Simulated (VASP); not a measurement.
# Yb2Cu3Si2 (C2/m) in VASP: single point with r2SCAN

Aim: the single point of Yb2Cu3Si2 with r2SCAN.

All numbers are computed with VASP 6.6.1; they aren't measurements. Logs are shortened: lines on timing, memory, paths and dates and some standing lists are left out, and cuts for length are marked.

## (1) The cell of the first run

Symmetry: C2/m, No. 12, monoclinic system. Conventional cell: a = 9.943 Å, b = 3.944 Å, c = 6.449 Å, α = 90.00°, β = 101.11°, γ = 90.00°. Cu (site symmetry 2/m) has 2 Si at 2.66 Å and 4 Yb at 2.94 Å and 6 Cu at 3.00 Å within 3.5 Å. Within 3.5 Å of Cu (site symmetry m) lie 3 Si at 2.54 to 3.47 Å and 5 Cu at 2.71 to 3.00 Å and 5 Yb at 3.11 to 3.44 Å. Within 3.1 Å of Si (site symmetry m) lie 1 Si at 2.33 Å and 3 Cu at 2.54 to 2.66 Å and 5 Yb at 2.82 to 2.94 Å. Yb (site symmetry m) has 5 Si at 2.82 to 2.94 Å and 7 Cu at 2.94 to 3.44 Å and 3 Yb at 3.61 to 3.68 Å within 3.7 Å.

## (2) Single point, r2SCAN

The input, POSCAR:

```
Yb2Cu3Si2
1.0
    0.0000000000      3.9441354100      0.0000000000
    4.9713651100     -1.9720672000      0.0000000000
    1.2426906700      0.0000000000     -6.3282158700
Cu Si Yb
3 2 2
Direct
    0.0000000000      0.0000000000      0.0000000000
    0.3060000000      0.6120000000      0.8662000000
    0.6940000000      0.3880000000      0.1338000000
    0.0931000000      0.1862000000      0.3596000000
    0.9069000000      0.8138000000      0.6404000000
    0.6197600000      0.2395200000      0.6777500000
    0.3802400000      0.7604800000      0.3222500000
```

The input, INCAR.step1:

```
PREC = Accurate
ENCUT = 800
ISMEAR = 1
SIGMA = 0.041
LREAL = False
LASPH = True
NELM = 300
NBANDS = 54
GGA = PE
ALGO = All
EDIFF = 1E-5
LWAVE = True
LCHARG = False
GGA_COMPAT = False
LMAXMIX = 6
ISEARCH = 1
KPAR = 4
```

The input, INCAR.step2:

```
PREC = Accurate
ENCUT = 800
EDIFF = 1E-6
ISMEAR = 1
SIGMA = 0.041
LREAL = False
LASPH = True
NELM = 300
ALGO = All
ISIF = 2
LWAVE = False
LCHARG = False
METAGGA = R2SCAN
LMIXTAU = True
NBANDS = 54
ISTART = 1
GGA_COMPAT = False
LMAXMIX = 6
ISEARCH = 1
KPAR = 4
```

The input, KPOINTS:

```
regular mesh
0
Gamma
  5 5 3
```

Potentials or basis: VASP PAW PBE potentials, release 64 (Cu, Si, Yb).

Started as:

```
$ cat potpaw_PBE.64/Cu/POTCAR potpaw_PBE.64/Si/POTCAR potpaw_PBE.64/Yb/POTCAR > POTCAR
$ cp INCAR.step1 INCAR
$ mpirun -np 4 vasp_std > vasp.out
$ cp INCAR.step2 INCAR
$ mpirun -np 4 vasp_std > vasp.out
```

OUTCAR:

```text
PREC = Accurate
   ENCUT = 800
   EDIFF = 1E-6
   ISMEAR = 1
   LREAL = False
   LASPH = True
   NELM = 300
   ISIF = 2
   METAGGA = R2SCAN
   ISTART = 1

 ion  position               nearest neighbor table
   1  0.000  0.000  0.000-   4 2.66   5 2.66   6 2.94   7 2.94   6 2.94   7 2.94
   2  0.306  0.612  0.866-   5 2.54   5 2.54   3 2.71   3 2.71   6 3.11   6 3.11   6 3.12   7 3.17

   3  0.694  0.388  0.134-   4 2.54   4 2.54   2 2.71   2 2.71   7 3.11   7 3.11   7 3.12   6 3.17

   4  0.093  0.186  0.360-   5 2.33   3 2.54   3 2.54   1 2.66   7 2.82   6 2.89   6 2.89   7 2.94
                             7 2.94
   5  0.907  0.814  0.640-   4 2.33   2 2.54   2 2.54   1 2.66   6 2.82   7 2.89   7 2.89   6 2.94
                             6 2.94
   6  0.620  0.240  0.678-   5 2.82   4 2.89   4 2.89   5 2.94   5 2.94   1 2.94   1 2.94   2 3.11
                             2 3.11   2 3.12   3 3.17   7 3.61   7 3.68   7 3.68
   7  0.380  0.760  0.322-   4 2.82   5 2.89   5 2.89   4 2.94   4 2.94   1 2.94   1 2.94   3 3.11
                             3 3.11   3 3.12   2 3.17   6 3.61   6 3.68   6 3.68

  LATTYP: Found a base centered monoclinic cell.
 ALAT       =     9.9427302200
 B/A-ratio  =     0.3966853493
 C/A-ratio  =     0.6486223619
 COS(beta)  =    -0.1926927899

  Lattice vectors:

 A1 = (  -4.9713651100,  -1.9720682100,   0.0000000000)
 A2 = (  -4.9713651100,   1.9720672000,   0.0000000000)
 A3 = (   1.2426906700,   0.0000000000,  -6.3282158700)

Analysis of symmetry for initial positions (statically):
=====================================================================
 Subroutine PRICEL returns:
 Original cell was already a primitive cell.

 Routine SETGRP: Setting up the symmetry group for a
 base centered monoclinic supercell.

 Subroutine GETGRP returns: Found  4 space group operations
 (whereof  4 operations were pure point group operations)
 out of a pool of  4 trial point group operations.

The static configuration has the point symmetry C_2h.

Analysis of symmetry for dynamics (positions and initial velocities):
=====================================================================
 Subroutine PRICEL returns:
 Original cell was already a primitive cell.

 Routine SETGRP: Setting up the symmetry group for a
 base centered monoclinic supercell.

 Subroutine GETGRP returns: Found  4 space group operations
 (whereof  4 operations were pure point group operations)
 out of a pool of  4 trial point group operations.

The dynamic configuration has the point symmetry C_2h.

[... 111 lines left out ...]
   IBRION =     -1    ionic relax: 0-MD 1-quasi-New 2-CG
   NFREE  =      0    steps in history (QN), initial steepest desc. (CG)
   ISIF   =      2    stress and relaxation
   ISYM   =      2    0-nonsym 1-usesym 2-fastsym
   POTIM  = 0.5000    time-step for ionic-motion
   TEBEG  =    0.0;   TEEND  =   0.0 temperature during run
   PSTRESS=    0.0 pullay stress
   NELECT =      89.0000    total number of electrons
   NUPDOWN=      -1.0000    fix difference up-down
   EMIN   =  10.00;   EMAX   =-10.00  energy-range for DOS
   EFERMI =   0.00;   METHOD = LEGACY
   ISMEAR =     1;   SIGMA  =   0.04  broadening in eV -4-tet -1-fermi 0-gaus
   EFERMI_NEDOS =   21; number of points for ismear=-14 and -15
   IALGO  =     58    algorithm
   IMIX   =      4    mixing-type and parameters
     AMIX     =   0.40;   BMIX     =  1.00
     AMIX_MAG =   1.60;   BMIX_MAG =  1.00
  volume/ion in A,a.u.               =      17.73       119.62
  Fermi-wavevector in a.u.,A,eV,Ry     =   1.465442  2.769283 29.218779  2.147520
  Thomas-Fermi vector in A             =   2.581298
   LORBIT       =      0    0 simple, 1 ext, 2 COOP (PROOUT), +10 PAW based schemes
   METAGGA = R2SCAN    functional components
   LHFCALC =     F    Hartree Fock is set to
   AEXX    =    0.0000 exact exchange contribution
   IVDW    =     0    specifies the selected vdW correction
   LEPSILON=     F    determine dielectric tensor
   LRPA    =     F    only Hartree local field effects (RPA)
 non-spin polarized calculation
 Methfessel and Paxton  Order N= 1 SIGMA  =   0.04
  energy-cutoff  :      800.00
  volume of cell :      124.08
 maximum number of plane-waves:      6401
   NGX = 19   NGY = 25   NGZ = 29

 number of electron      88.9999996 magnetization

 Free energy of the ion-electron system (eV)
  ---------------------------------------------------
  ext. energy  EPLUGINS =         0.00000000
  ---------------------------------------------------
  free energy    TOTEN  =      -122.84171623 eV

  energy without entropy =     -122.84157297  energy(sigma->0) =     -122.84166848

 E-fermi :   5.0629     XC(G=0): -11.9878

 val. band max:        5.0476784808   @ k =   0.0000  -0.4000   0.3333
 cond. band min:       5.0761330175   @ k =   0.0000   0.4000  -0.0000
 fundamental gap:      0.0284545367
 Fermi energy:         5.0629318840

 k-point     1 :       0.0000    0.0000    0.0000
  band No.  band energies     occupation
      1     -47.8056      2.00000
      2     -47.7943      2.00000
      3     -19.5975      2.00000
      4     -19.5554      2.00000
      5     -19.4775      2.00000
      6     -19.4472      2.00000
[... 1357 lines left out ...]
     53       9.9530      0.00000
     54      10.4158      0.00000

------------------------ aborting loop because EDIFF is reached ----------------------------------------

  FORCE on cell =-STRESS in cart. coord.  units (eV):
  Direction    XX          YY          ZZ          XY          YZ          ZX
  --------------------------------------------------------------------------------------
  -------------------------------------------------------------------------------------
  Total       -0.2546889     -0.8189435     -4.4135950     -0.0000000     -0.0000000      0.8646962
  in kB       -3.2886055    -10.5744012    -56.9894284     -0.0000001     -0.0000000     11.1651709
  external PRESSURE =     -23.6174784 kB  Pullay stress =       0.0000000 kB

 VOLUME and BASIS-vectors are now :
 -----------------------------------------------------------------------------
  energy-cutoff  :      800.00
  volume of cell :      124.08
      direct lattice vectors                 reciprocal lattice vectors
     0.000000000  3.944135410  0.000000000     0.100575971  0.253540991  0.019750404
     4.971365110 -1.972067200  0.000000000     0.201151993  0.000000000  0.039500818
     1.242690670  0.000000000 -6.328215870     0.000000000  0.000000000 -0.158022422

 POSITION                                       TOTAL-FORCE (eV/Angst)
 -----------------------------------------------------------------------------------
      0.00000      0.00000      0.00000         0.000000      0.000000      0.000000
      4.11889      0.00000     -5.48150         0.234991      0.000000      0.077253
      2.09516      1.97207     -0.84672        -0.234991     -0.000000     -0.077253
      1.37254      0.00000     -2.27563        -0.230179      0.000000      1.559106
      4.84152      1.97207     -4.05259         0.230179     -0.000000     -1.559106
      2.03297      1.97207     -4.28895         0.052104     -0.000000     -0.373045
      4.18108      0.00000     -2.03927        -0.052104      0.000000      0.373045
 -----------------------------------------------------------------------------------
    total drift:                                0.000000      0.000000      0.000000

  FREE ENERGIE OF THE ION-ELECTRON SYSTEM (eV)
  ---------------------------------------------------
  free  energy   TOTEN  =      -122.8417162285 eV

  energy  without entropy=     -122.8415726638  energy(sigma->0) =     -122.84166837
```

OSZICAR.step1:

```text
N       E                     dE             d eps       ncg     rms           ort
DAV:   1     0.965344378531E+03    0.96534E+03   -0.42670E+04  1296   0.141E+04
DAV:   2     0.212429644981E+03   -0.75291E+03   -0.70676E+03  1296   0.154E+03
DAV:   3     0.659166407110E+01   -0.20584E+03   -0.19807E+03  1296   0.407E+02
[... 13 lines left out ...]
CGA:  60    -0.308068745033E+02   -0.15951E-04   -0.15868E-04  1296   0.325E-04   0.198E-05
CGA:  61    -0.308068931284E+02   -0.18625E-04   -0.18692E-04  1296   0.392E-04  -0.878E-07
CGA:  62    -0.308068958758E+02   -0.27475E-05   -0.30057E-05  1296   0.324E-04   0.170E-05
CGA:  63    -0.308069074391E+02   -0.11563E-04   -0.11640E-04  1296   0.201E-04  -0.585E-06
CGA:  64    -0.308069158538E+02   -0.84146E-05   -0.83686E-05  1296   0.446E-04   0.367E-06
   1 F= -.30806916E+02 E0= -.30806597E+02  d E =-.957275E-03
```

Run time: 39 min. Hardware: 4 MPI ranks of AMD EPYC 7R43 (Zen 3), shared host; peak memory 0.77 GiB.

What came out:

| Property | Result |
| --- | --- |
| Free energy | -122.8417 eV |
| Pressure | -2.4 GPa |
| Largest force | 1.576 eV/Å |
| Band gap on the k mesh | zero (an odd number of electrons rules out a gap without spin polarisation) |

Forces in eV/Å, atoms in the order of the input:
```
Cu   0.000  0.000  0.000
Cu   0.235  0.000  0.077
Cu  -0.235  0.000 -0.077
Si  -0.230  0.000  1.559
Si   0.230  0.000 -1.559
Yb   0.052  0.000 -0.373
Yb  -0.052  0.000  0.373
```

Caveat: the stress differs along the axes, from -6 to -0 GPa; the PAW data sets were made with another functional, which shifts forces and pressure a little; spin-orbit coupling is left out, which moves the levels of the heavy elements.

The gap in the log of VASP goes by the Fermi energy; the results here count the filled bands.